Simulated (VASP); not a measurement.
A run of VASP 6.6.1:

File POSCAR:

```
GaP
1.0
    0.0000000000      2.7257904654      2.7257904654
    2.7257904654      0.0000000000      2.7257904654
    2.7257904654      2.7257904654      0.0000000000
Ga P
1 1
Direct
    0.0000000000      0.0000000000      0.0000000000
    0.2500000000      0.2500000000      0.2500000000
```

INCAR.step1

```
SYSTEM = GaP
ALGO = Normal
EDIFF = 1E-5
ENCUT = 550
GGA = PE
GGA_COMPAT = .False.
ISMEAR = 0
LASPH = .True.
LCHARG = .False.
LREAL = .False.
LWAVE = .True.
NBANDS = 16
NELM = 120
PREC = Accurate
SIGMA = 0.01
```

File INCAR.step2:

```
SYSTEM = GaP
ALGO = Normal
EDIFF = 1E-6
ENCUT = 550
GGA_COMPAT = .False.
ISIF = 2
ISMEAR = 0
ISTART = 1
LASPH = .True.
LCHARG = .False.
LMIXTAU = .True.
LREAL = .False.
LWAVE = .False.
METAGGA = R2SCAN
NBANDS = 16
NELM = 120
PREC = Accurate
SIGMA = 0.01
```

Contents of KPOINTS:

```
k-points
0
Gamma
  6 6 6
  0 0 0
```

Potentials or basis: VASP PAW PBE potentials, release 64 (Ga_d, P).

Run with:

```bash
$ cat potpaw_PBE.64/Ga_d/POTCAR potpaw_PBE.64/P/POTCAR > POTCAR
$ cp INCAR.step1 INCAR
$ mpirun -np 1 vasp_std > vasp.out
$ cp INCAR.step2 INCAR
$ mpirun -np 1 vasp_std > vasp.out
```

Hardware: 1 thread of Intel(R) Xeon(R) Processor (Emerald Rapids), on a shared host.

How long does it take, and how much memory?

Run time: 59 s on 1 thread of Intel(R) Xeon(R) Processor (Emerald Rapids), on a shared host, peak memory 0.17 GiB. Counts: k points 16.
